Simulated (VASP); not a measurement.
# InAs in VASP: a series of runs, part 3 of 3

VASP 6.6.1.

### 6 Single point, PBE+D3(BJ) (layers slid over each other)

INCAR

```
  ALGO = Normal
  DIPOL = 0.5 0.5 0.366
  EDIFF = 1E-6
  ENCUT = 400
  GGA = PE
  GGA_COMPAT = False
  IDIPOL = 3
  ISIF = 2
  ISMEAR = 0
  IVDW = 12
  LASPH = True
  LCHARG = False
  LDIPOL = True
  LREAL = False
  LWAVE = False
  NBANDS = 26
  NELM = 120
  NELMDL = -8
  PREC = Accurate
  SIGMA = 0.05
```

KPOINTS

```
k-points
0
Gamma
  6 6 1
```

POSCAR

```
InAs
1.0
    4.3353559979      0.0000000000      0.0000000000
   -2.1676779990      3.7545284287      0.0000000000
    0.0000000000      0.0000000000     18.8390615430
In As
2 2
Direct
    0.3333333333      0.6666666667      0.2744048986
    0.3333333333      0.6666666667      0.4925437247
    0.6666666667      0.3333333333      0.2388654015
    0.6666666667      0.3333333333      0.4570042277
```

Potentials or basis: VASP PAW PBE potentials, release 64 (In_d, As).

The run is started by

```console
$ cat potpaw_PBE.64/In_d/POTCAR potpaw_PBE.64/As/POTCAR > POTCAR
$ mpirun -np 1 vasp_std > vasp.out
```

OUTCAR:

```text
EDIFF = 1E-6
   ENCUT = 400
   GGA = PE
   ISIF = 2
   ISMEAR = 0
   IVDW = 12
   LASPH = True
   LREAL = False
   NELM = 120
   NELMDL = -8
   PREC = Accurate
 IVDW          = 12

 ion  position               nearest neighbor table
   1  0.333  0.667  0.274-   3 2.59   3 2.59   3 2.59
   2  0.333  0.667  0.493-   4 2.59   4 2.59   4 2.59
   3  0.667  0.333  0.239-   1 2.59   1 2.59   1 2.59
   4  0.667  0.333  0.457-   2 2.59   2 2.59   2 2.59

  LATTYP: Found a hexagonal cell.
 ALAT       =     4.3353559979
 C/A-ratio  =     4.3454474216

  Lattice vectors:

 A1 = (   4.3353559979,   0.0000000000,   0.0000000000)
 A2 = (  -2.1676779990,   3.7545284287,   0.0000000000)
 A3 = (   0.0000000000,   0.0000000000,  18.8390615430)

Analysis of symmetry for initial positions (statically):
=====================================================================
 Subroutine PRICEL returns:
 Original cell was already a primitive cell.

 Routine SETGRP: Setting up the symmetry group for a
 hexagonal supercell.

 Subroutine GETGRP returns: Found  6 space group operations
 (whereof  6 operations were pure point group operations)
 out of a pool of 24 trial point group operations.

The static configuration has the point symmetry C_3v.

Analysis of symmetry for dynamics (positions and initial velocities):
=====================================================================
 Subroutine PRICEL returns:
 Original cell was already a primitive cell.

 Routine SETGRP: Setting up the symmetry group for a
 hexagonal supercell.

 Subroutine GETGRP returns: Found  6 space group operations
 (whereof  6 operations were pure point group operations)
 out of a pool of 24 trial point group operations.

The dynamic configuration has the point symmetry C_3v.

 Subroutine INISYM returns: Found  6 space group operations
 (whereof  6 operations are pure point group operations),
 and found     1 'primitive' translations

----------------------------------------------------------------------------------------
[... 104 lines left out ...]
   GGA     = PE    functional components
   LHFCALC =     F    Hartree Fock is set to
   AEXX    =    0.0000 exact exchange contribution
   IVDW    =    12    specifies the selected vdW correction
   LEPSILON=     F    determine dielectric tensor
   LRPA    =     F    only Hartree local field effects (RPA)
 non-spin polarized calculation
 Gauss-broadening in eV      SIGMA  =   0.05
  energy-cutoff  :      400.00
  volume of cell :      306.65
 maximum number of plane-waves:      5613
   NGX = 15   NGY = 15   NGZ = 61

 number of electron      35.9999999 magnetization

 dipolmoment           0.000000      0.000000     -0.132754 electrons x Angstroem

 Free energy of the ion-electron system (eV)
  ---------------------------------------------------
  ext. energy  EPLUGINS =         0.00000000
  ---------------------------------------------------
  free energy    TOTEN  =       -13.72498732 eV

  energy without entropy =      -13.72344543  energy(sigma->0) =      -13.72421638

 E-fermi :  -1.1882     XC(G=0):  -4.1191

 val. band max:       -1.2261975166   @ k =   0.3333   0.3333   0.0000
 cond. band min:      -1.1677541898   @ k =   0.0000   0.0000   0.0000
 fundamental gap:      0.0584433268
 Fermi energy:        -1.1881566753

 k-point     1 :       0.0000    0.0000    0.0000
  band No.  band energies     occupation
      1     -16.1519      2.00000
      2     -16.0388      2.00000
      3     -16.0388      2.00000
      4     -15.9541      2.00000
      5     -15.9541      2.00000
      6     -15.6113      2.00000
[... 192 lines left out ...]
     25       4.2484      0.00000
     26       5.3346      0.00000

------------------------ aborting loop because EDIFF is reached ----------------------------------------

 vacuum level on the upper side and lower side of the slab       (xc-potential included)        -0.722         0.646

 Edisp (eV)   -0.76949

 E8    (eV) :    -0.3685

  FORCE on cell =-STRESS in cart. coord.  units (eV):
  Direction    XX          YY          ZZ          XY          YZ          ZX
  --------------------------------------------------------------------------------------
  -------------------------------------------------------------------------------------
  Total       0.02578     0.02578     0.55764    -0.00000     0.00000     0.00000
  in kB       0.13467     0.13467     2.91358    -0.00000     0.00000     0.00000
  external pressure =        1.06 kB  Pullay stress =        0.00 kB

 VOLUME and BASIS-vectors are now :
 -----------------------------------------------------------------------------
  energy-cutoff  :      400.00
  volume of cell :      306.65
      direct lattice vectors                 reciprocal lattice vectors
     4.335355998  0.000000000  0.000000000     0.230661565  0.133172517  0.000000000
    -2.167677999  3.754528429  0.000000000     0.000000000  0.266345033  0.000000000
     0.000000000  0.000000000 18.839061543     0.000000000  0.000000000  0.053081200

 POSITION                                       TOTAL-FORCE (eV/Angst)
 -----------------------------------------------------------------------------------
     -0.00000      2.50302      5.16953        -0.000000     -0.000000      0.026974
     -0.00000      2.50302      9.27906        -0.000000      0.000000      0.156145
      2.16768      1.25151      4.50000         0.000000      0.000000     -0.144034
      2.16768      1.25151      8.60953        -0.000000      0.000000     -0.039085
 -----------------------------------------------------------------------------------
    total drift:                               -0.000001      0.000001     -0.001595

  FREE ENERGIE OF THE ION-ELECTRON SYSTEM (eV)
  ---------------------------------------------------
  free  energy   TOTEN  =       -14.4944811404 eV

  energy  without entropy=      -14.4929392472  energy(sigma->0) =      -14.49371019

 vacuum level on the upper side and lower side of the slab         2.547         4.023
```

OSZICAR:

```text
N       E                     dE             d eps       ncg     rms          rms(c)
DAV:   1     0.258895435800E+03    0.25890E+03   -0.12944E+04   388   0.948E+02
DAV:   2     0.112193165029E+02   -0.24768E+03   -0.24312E+03   422   0.270E+02
DAV:   3    -0.136384498161E+02   -0.24858E+02   -0.24724E+02   452   0.113E+02
[... 18 lines left out ...]
DAV:  22    -0.137249703390E+02   -0.27514E-04   -0.97698E-07   356   0.576E-03    0.740E-04
DAV:  23    -0.137249789021E+02   -0.85631E-05   -0.28332E-07   292   0.215E-03    0.554E-04
DAV:  24    -0.137249850975E+02   -0.61954E-05   -0.30668E-07   274   0.221E-03    0.412E-04
DAV:  25    -0.137249865799E+02   -0.14824E-05   -0.62319E-08   288   0.114E-03    0.260E-04
DAV:  26    -0.137249873217E+02   -0.74180E-06   -0.47054E-08   318   0.804E-04
   1 F= -.14494481E+02 E0= -.14493710E+02  d E =-.154189E-02
```

stdout:

```text
POSCAR found type information on POSCAR InAs
 POSCAR found :  2 types and       4 ions
 scaLAPACK will be used
 LDA part: xc-table for (Slater+PW92), standard interpolation
 POSCAR, INCAR and KPOINTS ok, starting setup
 FFT: planning ... GRIDC
 FFT: planning ... GRID_SOFT
 FFT: planning ... GRID
 WAVECAR not read
 entering main loop
```

Wall time 73 s (1 thread of Intel Xeon 8481C, shared host); peak memory 0.31 GiB.

What came out:

- Free energy: -14.4945 eV
- Largest force: 0.156 eV/Å
- Band gap on the k mesh: 0.06 eV (least direct gap 0.32 eV)
- Dispersion energy per atom: -0.192 eV

Forces in eV/Å, atoms in the order of the input:
```
In   0.000  0.000  0.027
In   0.000  0.000  0.156
As   0.000  0.000 -0.144
As   0.000  0.000 -0.039
```

Caveat: the cell differs from its parent crystal (layers slid over each other); semilocal functionals underestimate gaps, and a narrow one can read as zero; spin-orbit coupling is left out, which moves the levels of the heavy elements.

### 7 Single point, PBE+D3(BJ) (layers slid over each other)

INCAR

```
PREC = Accurate
ENCUT = 400
EDIFF = 1E-6
ISMEAR = 0
SIGMA = 0.05
LREAL = False
LASPH = True
NELM = 120
ALGO = Normal
ISIF = 2
LWAVE = False
LCHARG = False
LDIPOL = True
IDIPOL = 3
DIPOL = 0.5 0.5 0.366
GGA = PE
IVDW = 12
NBANDS = 26
GGA_COMPAT = False
NELMDL = -8
```

KPOINTS

```
Automatic mesh
0
Gamma
  6 6 1
```

POSCAR

```
InAs
1.0
    4.3353559979      0.0000000000      0.0000000000
   -2.1676779990      3.7545284287      0.0000000000
    0.0000000000      0.0000000000     18.8390615430
In As
2 2
Direct
    0.3333333333      0.6666666667      0.2744048986
    0.6666666667      0.3333333333      0.4925437247
    0.6666666667      0.3333333333      0.2388654015
    1.0000000000      0.0000000000      0.4570042277
```

The run is started by

```console
$ cat potpaw_PBE.64/In_d/POTCAR potpaw_PBE.64/As/POTCAR > POTCAR
$ mpirun -np 1 vasp_std > vasp.out
```

Run time: 50 s. Hardware: 1 thread of Intel Xeon 8481C, shared host; peak memory 0.31 GiB.

Results (log left out):

| Property | Result |
| --- | --- |
| Free energy | -14.6328 eV |
| Largest force | 0.143 eV/Å |
| Band gap on the k mesh | 0.34 eV |
| Dispersion energy per atom | -0.193 eV |

Forces on the atoms (eV/Å):
```
In   0.000  0.000  0.143
In   0.000  0.000 -0.020
As   0.000  0.000  0.011
As   0.000  0.000 -0.134
```

Levels at points of the mesh, in eV from the valence-band top:
| k point | band 15 | band 16 | band 17 | band 18 | band 19 | band 20 | band 21 | band 22 |
| --- | --- | --- | --- | --- | --- | --- | --- | --- |
| (0.00, 0.00, 0.00) | -0.67 | -0.67 | 0.00 | 0.00 | 0.34 | 0.85 | 2.56 | 4.25 |
| (0.50, 0.00, 0.00) | -1.93 | -1.26 | -1.22 | -0.46 | 0.78 | 1.85 | 2.16 | 3.02 |

Caveat: the cell differs from its parent crystal (layers slid over each other); semilocal functionals underestimate gaps, and a narrow one can read as zero; spin-orbit coupling is left out, which moves the levels of the heavy elements.

### 8 Summary

| cell | gap on the mesh (eV) | largest force (eV/Å) |
| --- | --- | --- |
| as given, atomic positions A | 0.05 | 0.28 |
| as given, atomic positions B | 0.10 | 0.10 |
| as given, atomic positions C | 0.06 | 0.21 |
| as given, atomic positions D | 0.08 | 0.14 |
| as given, atomic positions E | 0.06 | 0.16 |
| as given, atomic positions F | 0.34 | 0.14 |

Alike in all rows: task single point; level PBE+D3(BJ); potentials or basis VASP PAW PBE potentials, release 64 (In_d, As); no spin polarisation; k mesh 6 × 6 × 1; cutoff (eV) 400; smearing gaussian 0.05 eV.

Caveats: semilocal functionals underestimate gaps, and a narrow one can read as zero; spin-orbit coupling is left out, which moves the levels of the heavy elements.

Total energies depend on the potentials used, so only differences within one code and one set of settings carry meaning.
